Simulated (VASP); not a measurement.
# Au (Fm-3m) in VASP: single point with PBE

Aim: the single point of Au with PBE.

Everything below comes from runs of VASP 6.6.1. Logs are shortened: lines on timing, memory, paths and dates and some standing lists are left out, and cuts for length are marked.

## 1. The cell of the first run

Symmetry: Fm-3m, No. 225, cubic system. Conventional cell: a = 4.164 Å, b = 4.164 Å, c = 4.164 Å, α = 90.00°, β = 90.00°, γ = 90.00°. Within 3.9 Å of Au (site symmetry m-3m) lie 12 Au at 2.94 Å.

## 2. Single point, PBE (18.05 Å³/atom)

INCAR reads:

```
ALGO = Normal
EDIFF = 1E-6
ENCUT = 500
GGA = PE
GGA_COMPAT = F
ISIF = 2
ISMEAR = 0
LASPH = T
LCHARG = T
LELF = T
LREAL = F
LVHAR = T
LWAVE = F
NBANDS = 12
NELM = 120
PREC = Accurate
SIGMA = 0.05
```

KPOINTS reads:

```
k-points
0
Gamma
  18 18 18
```

POSCAR reads:

```
Au
1.0
    0.0000000000      2.0820822325      2.0820822325
    2.0820822325      0.0000000000      2.0820822325
    2.0820822325      2.0820822325      0.0000000000
Au
1
Direct
    0.0000000000      0.0000000000      0.0000000000
```

Potentials or basis: VASP PAW PBE potentials, release 64 (Au).

Run with:

```sh
> cat potpaw_PBE.64/Au/POTCAR > POTCAR
> mpirun -np 1 vasp_std > vasp.out
```

OUTCAR:

```text
EDIFF = 1E-6
   ENCUT = 500
   GGA = PE
   ISIF = 2
   ISMEAR = 0
   LASPH = T
   LREAL = F
   NELM = 120
   PREC = Accurate

 ion  position               nearest neighbor table
   1  0.000  0.000  0.000-

  LATTYP: Found a face centered cubic cell.
 ALAT       =     4.1641644650

  Lattice vectors:

 A1 = (   0.0000000000,   2.0820822325,   2.0820822325)
 A2 = (   2.0820822325,   0.0000000000,   2.0820822325)
 A3 = (   2.0820822325,   2.0820822325,   0.0000000000)

Analysis of symmetry for initial positions (statically):
=====================================================================
 Subroutine PRICEL returns:
 Original cell was already a primitive cell.

 Routine SETGRP: Setting up the symmetry group for a
 face centered cubic supercell.

 Subroutine GETGRP returns: Found 48 space group operations
 (whereof 48 operations were pure point group operations)
 out of a pool of 48 trial point group operations.

The static configuration has the point symmetry O_h .

Analysis of symmetry for dynamics (positions and initial velocities):
=====================================================================
 Subroutine PRICEL returns:
 Original cell was already a primitive cell.

 Routine SETGRP: Setting up the symmetry group for a
 face centered cubic supercell.

 Subroutine GETGRP returns: Found 48 space group operations
 (whereof 48 operations were pure point group operations)
 out of a pool of 48 trial point group operations.

The dynamic configuration has the point symmetry O_h .

 Subroutine INISYM returns: Found 48 space group operations
 (whereof 48 operations are pure point group operations),
 and found     1 'primitive' translations

----------------------------------------------------------------------------------------

                                     Primitive cell

  volume of cell :      18.0519

  direct lattice vectors                    reciprocal lattice vectors
     0.000000000  2.082082232  2.082082232    -0.240144213  0.240144213  0.240144213
     2.082082232  0.000000000  2.082082232     0.240144213 -0.240144213  0.240144213
     2.082082232  2.082082232  0.000000000     0.240144213  0.240144213 -0.240144213

  length of vectors
     2.944508931  2.944508931  2.944508931     0.415941979  0.415941979  0.415941979

  position of ions in fractional coordinates (direct lattice)
     0.000000000  0.000000000  0.000000000

  ion indices of the primitive-cell ions
   primitive index   ion index
                 1           1

----------------------------------------------------------------------------------------

 KPOINTS: k-points

Automatic generation of k-mesh.
 Grid dimensions read from file:
 generate k-points for:   18   18   18

 Generating k-lattice:

  Cartesian coordinates                     Fractional coordinates (reciprocal lattice)
    -0.013341345  0.013341345  0.013341345     0.055555556  0.000000000  0.000000000
     0.013341345 -0.013341345  0.013341345     0.000000000  0.055555556  0.000000000
     0.013341345  0.013341345 -0.013341345     0.000000000  0.000000000  0.055555556

  Length of vectors
     0.023107888  0.023107888  0.023107888

  Shift w.r.t. Gamma in fractional coordinates (k-lattice)
     0.000000000  0.000000000  0.000000000

 Subroutine IBZKPT returns following result:
 ===========================================

 Found    195 irreducible k-points:

 Following reciprocal coordinates:
            Coordinates               Weight
  0.000000  0.000000  0.000000      1.000000
  0.055556  0.000000  0.000000      8.000000
  0.111111  0.000000  0.000000      8.000000
  0.166667  0.000000  0.000000      8.000000
  0.222222  0.000000  0.000000      8.000000
  0.277778  0.000000  0.000000      8.000000
[... 16 lines left out ...]
 -0.277778  0.055556  0.000000     24.000000
 -0.222222  0.055556  0.000000     24.000000
 [... further k-points ...]
   k-points           NKPTS =    195   k-points in BZ     NKDIM =    195   number of bands    NBANDS=     12
   number of dos      NEDOS =    301   number of ions     NIONS =      1
   total plane-waves  NPLWV =  13824
   dimension x,y,z NGX =    24 NGY =   24 NGZ =   24
   dimension x,y,z NGXF=    48 NGYF=   48 NGZF=   48
   ions per type =               1
   NGX,Y,Z   is equivalent  to a cutoff of  13.55, 13.55, 13.55 a.u.
   NGXF,Y,Z  is equivalent  to a cutoff of  27.10, 27.10, 27.10 a.u.
 SYSTEM =  unknown system
   PREC   = accura    normal or accurate (medium, high low for compatibility)
   ISTART =      0    job   : 0-new  1-cont  2-samecut
   ICHARG =      2    charge: 1-file 2-atom 10-const
   ISPIN  =      1    spin polarized calculation?
   LNONCOLLINEAR =      F non collinear calculations
   LSORBIT =      F    spin-orbit coupling
   LASPH  =      T    aspherical Exc in radial PAW
   ENCUT  =  500.0 eV  36.75 Ry    6.06 a.u.   5.37  5.37  5.37*2*pi/ulx,y,z
   NELM   =    120;   NELMIN=  2; NELMDL= -5     # of ELM steps
   EDIFF  = 0.1E-05   stopping-criterion for ELM
   LREAL  =      F    real-space projection
   EDIFFG = 0.1E-04   stopping-criterion for IOM
   NSW    =      0    number of steps for IOM
   IBRION =     -1    ionic relax: 0-MD 1-quasi-New 2-CG
   NFREE  =      0    steps in history (QN), initial steepest desc. (CG)
   ISIF   =      2    stress and relaxation
   ISYM   =      2    0-nonsym 1-usesym 2-fastsym
   POTIM  = 0.5000    time-step for ionic-motion
   TEBEG  =    0.0;   TEEND  =   0.0 temperature during run
   PSTRESS=    0.0 pullay stress
   NELECT =      11.0000    total number of electrons
   NUPDOWN=      -1.0000    fix difference up-down
   EMIN   =  10.00;   EMAX   =-10.00  energy-range for DOS
   EFERMI =   0.00;   METHOD = LEGACY
   ISMEAR =     0;   SIGMA  =   0.05  broadening in eV -4-tet -1-fermi 0-gaus
   EFERMI_NEDOS =   21; number of points for ismear=-14 and -15
   IALGO  =     38    algorithm
   IMIX   =      4    mixing-type and parameters
     AMIX     =   0.40;   BMIX     =  1.00
     AMIX_MAG =   1.60;   BMIX_MAG =  1.00
  volume/ion in A,a.u.               =      18.05       121.82
  Fermi-wavevector in a.u.,A,eV,Ry     =   1.387920  2.622789 26.209211  1.926323
  Thomas-Fermi vector in A             =   2.512096
   LORBIT       =      0    0 simple, 1 ext, 2 COOP (PROOUT), +10 PAW based schemes
   GGA     = PE    functional components
   LHFCALC =     F    Hartree Fock is set to
   AEXX    =    0.0000 exact exchange contribution
   IVDW    =     0    specifies the selected vdW correction
   LEPSILON=     F    determine dielectric tensor
   LRPA    =     F    only Hartree local field effects (RPA)
 non-spin polarized calculation
 Gauss-broadening in eV      SIGMA  =   0.05
  energy-cutoff  :      500.00
  volume of cell :       18.05
 maximum number of plane-waves:       473
 NGX is ok and might be reduce to    24

 number of electron      11.0000001 magnetization

 Free energy of the ion-electron system (eV)
  ---------------------------------------------------
  ext. energy  EPLUGINS =         0.00000000
  ---------------------------------------------------
  free energy    TOTEN  =        -3.22167373 eV

  energy without entropy =       -3.22129302  energy(sigma->0) =       -3.22148337

 E-fermi :   8.4971     XC(G=0): -12.3739

 val. band max:        8.4770344443   @ k =   0.5000   0.2778   0.1111
 cond. band min:       8.5246053857   @ k =   0.5000   0.1667   0.0556
 fundamental gap:      0.0475709414
 Fermi energy:         8.4970996359

 k-point     1 :       0.0000    0.0000    0.0000
  band No.  band energies     occupation
      1      -0.7184      2.00000
      2       4.1491      2.00000
      3       4.1491      2.00000
      4       4.1491      2.00000
      5       5.5166      2.00000
      6       5.5166      2.00000
      7      23.1285      0.00000
      8      26.7962      0.00000
      9      26.7962      0.00000
     10      26.7962      0.00000
     11      31.5217      0.00000
     12      35.5581      0.00000

 k-point     2 :       0.0556    0.0000    0.0000
  band No.  band energies     occupation
      1      -0.6159      2.00000
      2       4.1176      2.00000
      3       4.1833      2.00000
      4       4.1833      2.00000
      5       5.5016      2.00000
      6       5.5016      2.00000
      7      23.2391      0.00000
      8      26.0784      0.00000
      9      26.9064      0.00000
     10      26.9064      0.00000
     11      32.0784      0.00000
     12      34.3282      0.00000

 k-point     3 :       0.1111    0.0000    0.0000
  band No.  band energies     occupation
      1      -0.3163      2.00000
      2       4.0380      2.00000
      3       4.2726      2.00000
      4       4.2726      2.00000
      5       5.4713      2.00000
      6       5.4713      2.00000
      7      23.4434      0.00000
      8      24.6296      0.00000
      9      27.2126      0.00000
     10      27.2126      0.00000
     11      31.6298      0.00000
     12      33.7216      0.00000
[... 286 lines left out ...]
 k-point    23 :      -0.2778    0.0556    0.0000
  band No.  band energies     occupation
      1       1.4752      2.00000
      2       4.2083      2.00000
      3       4.3954      2.00000
      4       4.3998      2.00000
      5       5.6945      2.00000
      6       6.1768      2.00000
      7      17.5751      0.00000
      8      23.6703      0.00000
      9      25.9126      0.00000
     10      28.3787      0.00000
     11      29.7145      0.00000
     12      31.0773      0.00000

 k-point    24 :      -0.2222    0.0556    0.0000
  band No.  band energies     occupation
      1       0.9964      2.00000
      2       3.9227      2.00000
      3       4.4301      2.00000
      4       4.4619      2.00000
      5       5.4386      2.00000
      6       5.8732      2.00000
      7      19.7475      0.00000
      8      24.0237      0.00000
      9      26.5185      0.00000
     10      28.9691      0.00000
     11      29.2612      0.00000
     12      30.8288      0.00000

 [... further k-points ...]

------------------------ aborting loop because EDIFF is reached ----------------------------------------

  FORCE on cell =-STRESS in cart. coord.  units (eV):
  Direction    XX          YY          ZZ          XY          YZ          ZX
  --------------------------------------------------------------------------------------
  -------------------------------------------------------------------------------------
  Total       -0.0949759     -0.0949759     -0.0949759      0.0000000     -0.0000000     -0.0000000
  in kB       -8.4294677     -8.4294677     -8.4294677      0.0000000     -0.0000000     -0.0000000
  external PRESSURE =      -8.4294677 kB  Pullay stress =       0.0000000 kB

 VOLUME and BASIS-vectors are now :
 -----------------------------------------------------------------------------
  energy-cutoff  :      500.00
  volume of cell :       18.05
      direct lattice vectors                 reciprocal lattice vectors
     0.000000000  2.082082232  2.082082232    -0.240144213  0.240144213  0.240144213
     2.082082232  0.000000000  2.082082232     0.240144213 -0.240144213  0.240144213
     2.082082232  2.082082232  0.000000000     0.240144213  0.240144213 -0.240144213

 POSITION                                       TOTAL-FORCE (eV/Angst)
 -----------------------------------------------------------------------------------
      0.00000      0.00000      0.00000         0.000000      0.000000      0.000000
 -----------------------------------------------------------------------------------
    total drift:                               -0.000000     -0.000000     -0.000000

  FREE ENERGIE OF THE ION-ELECTRON SYSTEM (eV)
  ---------------------------------------------------
  free  energy   TOTEN  =        -3.2216737274 eV

  energy  without entropy=       -3.2212930194  energy(sigma->0) =       -3.22148337
```

Wall time 21 s (1 thread of Intel Xeon 8481C, shared host); peak memory 0.17 GiB.

What came out:

- Free energy: -3.2217 eV
- Pressure: -0.8 GPa
- Band gap on the k mesh: zero (an odd number of electrons rules out a gap without spin polarisation)

Levels at points of the mesh, in eV from the Fermi level:
| k point | band 3 | band 4 | band 5 | band 6 | band 7 | band 8 | band 9 | band 10 |
| --- | --- | --- | --- | --- | --- | --- | --- | --- |
| (0.00, 0.00, 0.00) | -4.35 | -4.35 | -2.98 | -2.98 | 14.63 | 18.30 | 18.30 | 18.30 |
| (0.50, 0.00, 0.00) | -4.38 | -1.90 | -1.90 | -0.65 | 2.82 | 14.07 | 16.74 | 16.74 |
| (0.50, 0.50, 0.00) | -1.94 | -1.61 | -1.61 | 1.23 | 5.37 | 9.89 | 9.89 | 16.64 |

Caveat: spin-orbit coupling is left out, which moves the levels of the heavy elements.

The gap in the log of VASP goes by the Fermi energy; the results here count the filled bands.